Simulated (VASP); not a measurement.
# KNaF3 (P1) in VASP: single point with PBE

Aim: the single point of KNaF3 with PBE.

All numbers are computed with VASP 6.6.1; they aren't measurements. Logs are shortened: lines on timing, memory, paths and dates and some standing lists are left out, and cuts for length are marked.

## Step 1: The cell of the first run

The typed cell holds 5 atoms: a = 4.034 Å, b = 4.022 Å, c = 4.037 Å, α = 90.76°, β = 89.30°, γ = 89.71°.

## Step 2: Single point, PBE

POSCAR reads:

```
KNaF3
1.0
    4.0338740000      0.0101880000      0.0245300000
    0.0101880000      4.0223070000     -0.0266100000
    0.0245300000     -0.0266100000      4.0371980000
K Na F
1 1 3
Direct
    0.5343780000      0.4903700000      0.4509730000
    0.9839610000      0.0167930000      0.0140440000
    0.4741800000      0.9924940000      0.9969690000
    0.9791170000      0.4899050000      0.9535290000
    0.9423500000      0.0254620000      0.4874560000
```

INCAR.step1 reads:

```
  PREC = Accurate
  ENCUT = 520
  EDIFF = 1E-6
  ISMEAR = -1
  SIGMA = 0.1
  LREAL = F
  LASPH = T
  NELM = 120
  ALGO = Normal
  ISIF = 2
  LWAVE = F
  LCHARG = T
  GGA = PE
  NBANDS = 26
  GGA_COMPAT = F
  NEDOS = 2001
  LORBIT = 11
```

KPOINTS.step1 reads:

```
Automatic mesh
0
Gamma
  5 5 5
  0.5 0 0
```

INCAR.step2 reads:

```
  PREC = Accurate
  ENCUT = 520
  EDIFF = 1E-6
  ISMEAR = -5
  SIGMA = 0.1
  LREAL = F
  LASPH = T
  NELM = 120
  ALGO = Normal
  ISIF = 2
  LWAVE = F
  LCHARG = F
  GGA = PE
  LORBIT = 11
  NEDOS = 1001
  ICHARG = 11
  GGA_COMPAT = F
```

KPOINTS.step2 reads:

```
regular mesh
0
Gamma
  8 8 8
```

Potentials or basis: VASP PAW PBE potentials, release 64 (K_sv, Na_pv, F).

Command:

```console
$ cat potpaw_PBE.64/K_sv/POTCAR potpaw_PBE.64/Na_pv/POTCAR potpaw_PBE.64/F/POTCAR > POTCAR
$ cp INCAR.step1 INCAR
$ cp KPOINTS.step1 KPOINTS
$ mpirun -np 1 vasp_std > vasp.out
$ cp INCAR.step2 INCAR
$ cp KPOINTS.step2 KPOINTS
$ mpirun -np 1 vasp_std > vasp.out
```

OUTCAR:

```text
PREC = Accurate
   ENCUT = 520
   EDIFF = 1E-6
   ISMEAR = -5
   LREAL = F
   LASPH = T
   NELM = 120
   ISIF = 2
   GGA = PE
   LORBIT = 11
   ICHARG = 11

 ion  position               nearest neighbor table
   1  0.534  0.490  0.451-   5 2.49   4 2.68   3 2.71   5 2.72   4 2.72   3 2.76   2 3.14
   2  0.984  0.017  0.014-   5 1.92   4 1.92   3 1.98   3 2.06   4 2.13   5 2.14   1 3.14
   3  0.474  0.992  0.997-   2 1.98   2 2.06   1 2.71   1 2.76
   4  0.979  0.490  0.954-   2 1.92   2 2.13   1 2.68   1 2.72
   5  0.942  0.025  0.487-   2 1.92   2 2.14   1 2.49   1 2.72

  LATTYP: Found a triclinic cell.
 ALAT       =     4.0373602148
 B/A-ratio  =     1.4208765500
 C/A-ratio  =     1.7118385317
 COS(alpha) =     0.0001065229
 COS(beta)  =     0.5694047015
 COS(gamma) =     0.7130399258

  Lattice vectors:

 A1 = (  -0.0245300000,   0.0266100000,  -4.0371980000)
 A2 = (  -0.0143420000,   4.0489170000,  -4.0638080000)
 A3 = (   3.9991560000,  -3.9855090000,  -3.9860580000)

Analysis of symmetry for initial positions (statically):
=====================================================================
 Subroutine PRICEL returns:
 Original cell was already a primitive cell.

 Routine SETGRP: Setting up the symmetry group for a
 triclinic supercell.

 Subroutine GETGRP returns: Found  1 space group operations
 (whereof  1 operations were pure point group operations)
 out of a pool of  2 trial point group operations.

The static configuration has the point symmetry C_1 .

Analysis of symmetry for dynamics (positions and initial velocities):
=====================================================================
 Subroutine PRICEL returns:
 Original cell was already a primitive cell.

 Routine SETGRP: Setting up the symmetry group for a
 triclinic supercell.

 Subroutine GETGRP returns: Found  1 space group operations
 (whereof  1 operations were pure point group operations)
 out of a pool of  2 trial point group operations.

The dynamic configuration has the point symmetry C_1 .

 Subroutine INISYM returns: Found  1 space group operations
 (whereof  1 operations are pure point group operations),
 and found     1 'primitive' translations

----------------------------------------------------------------------------------------

                                     Primitive cell

  volume of cell :      65.4998

  direct lattice vectors                    reciprocal lattice vectors
[... 100 lines left out ...]
   NFREE  =      0    steps in history (QN), initial steepest desc. (CG)
   ISIF   =      2    stress and relaxation
   ISYM   =      2    0-nonsym 1-usesym 2-fastsym
   POTIM  = 0.5000    time-step for ionic-motion
   TEBEG  =    0.0;   TEEND  =   0.0 temperature during run
   PSTRESS=    0.0 pullay stress
   NELECT =      37.0000    total number of electrons
   NUPDOWN=      -1.0000    fix difference up-down
   EMIN   =  10.00;   EMAX   =-10.00  energy-range for DOS
   EFERMI =   0.00;   METHOD = LEGACY
   ISMEAR =    -5;   SIGMA  =   0.10  broadening in eV -4-tet -1-fermi 0-gaus
   EFERMI_NEDOS =   21; number of points for ismear=-14 and -15
   IALGO  =     38    algorithm
   IMIX   =      4    mixing-type and parameters
     AMIX     =   0.40;   BMIX     =  1.00
     AMIX_MAG =   1.60;   BMIX_MAG =  1.00
  volume/ion in A,a.u.               =      13.10        88.40
  Fermi-wavevector in a.u.,A,eV,Ry     =   1.353304  2.557374 24.918156  1.831433
  Thomas-Fermi vector in A             =   2.480571
   LORBIT       =     11    0 simple, 1 ext, 2 COOP (PROOUT), +10 PAW based schemes
   GGA     = PE    functional components
   LHFCALC =     F    Hartree Fock is set to
   AEXX    =    0.0000 exact exchange contribution
   IVDW    =     0    specifies the selected vdW correction
   LEPSILON=     F    determine dielectric tensor
   LRPA    =     F    only Hartree local field effects (RPA)
 non-spin polarized calculation
 Fermi weights with tetrahedron method with Bloechl corrections
  energy-cutoff  :      520.00
  volume of cell :       65.50
 maximum number of plane-waves:      1787
 NGX is ok and might be reduce to    30

 number of electron      37.0000006 magnetization

 Free energy of the ion-electron system (eV)
  ---------------------------------------------------
  ext. energy  EPLUGINS =         0.00000000
  ---------------------------------------------------
  free energy    TOTEN  =       -17.22754135 eV

  energy without entropy =      -17.22754135  energy(sigma->0) =      -17.22754135

 E-fermi :  -2.7257     XC(G=0):  -9.4437

 val. band max:       -2.6695907369   @ k =   0.0000   0.0000   0.0000
 cond. band min:      -2.7276444639   @ k =   0.2500  -0.1250   0.2500
 fundamental gap:     -0.0580537269
 Fermi energy:        -2.7256633481

 k-point     1 :       0.0000    0.0000    0.0000
  band No.  band energies     occupation
      1     -28.0169      2.00000
      2     -22.3939      2.00000
      3     -21.9933      2.00000
      4     -21.9260      2.00000
      5     -20.1654      2.00000
      6     -20.1294      2.00000
[... 589 lines left out ...]
     21       8.7001      0.00000
     22       9.1867      0.00000

 [... further k-points ...]
[... 5 lines left out ...]
  --------------------------------------------------------------------------------------
  -------------------------------------------------------------------------------------
  Total        5.8871873      6.6383671      6.2386370     -0.3491025     -0.0894123     -0.1929125
  in kB      144.0053721    162.3798396    152.6021175     -8.5393296     -2.1870966     -4.7187952
  external PRESSURE =     152.9957764 kB  Pullay stress =       0.0000000 kB

 VOLUME and BASIS-vectors are now :
 -----------------------------------------------------------------------------
  energy-cutoff  :      520.00
  volume of cell :       65.50
      direct lattice vectors                 reciprocal lattice vectors
     4.033874000  0.010188000  0.024530000     0.247911450 -0.000637922 -0.001510514
     0.010188000  4.022307000 -0.026610000    -0.000637922  0.248626027  0.001642621
     0.024530000 -0.026610000  4.037198000    -0.001510514  0.001642621  0.247716551

 POSITION                                       TOTAL-FORCE (eV/Angst)
 -----------------------------------------------------------------------------------
      2.17167      1.96586      1.82073        -0.626267      0.322817      0.328874
      3.96969      0.07720      0.08039        -0.228671     -1.455301     -1.435210
      1.94735      3.97042      4.01018         0.502493     -0.121333     -0.117266
      3.97802      1.95515      3.86057         0.134501      1.473354     -0.191597
      3.81354      0.09905      1.99039         0.217944     -0.219538      1.415199
 -----------------------------------------------------------------------------------
    total drift:                               -0.001218     -0.002863      0.000267

  FREE ENERGIE OF THE ION-ELECTRON SYSTEM (eV)
  ---------------------------------------------------
  free  energy   TOTEN  =       -17.2275413536 eV

  energy  without entropy=      -17.2275413536  energy(sigma->0) =      -17.22754135

 total charge

# of ion       s       p       d       tot
------------------------------------------
    1        1.956   5.595   0.029   7.580
    2        0.100   6.071   0.000   6.171
    3        1.744   4.292   0.000   6.036
    4        1.745   4.285   0.000   6.030
    5        1.745   4.293   0.000   6.039
--------------------------------------------------
tot          7.291  24.536   0.029  31.856
```

Wall time 4.8 min (1 thread of Intel Xeon 8481C, shared host); peak memory 0.42 GiB.

What came out:

```yaml
Valence_electrons_inside_the_program's_atomic_spheres: K 7.58; Na 6.17; F 6.04, 6.03 (each value once)
```

Caveat: an odd number of electrons without spin polarisation forces a metal; a magnetic or distorted state may lie lower.
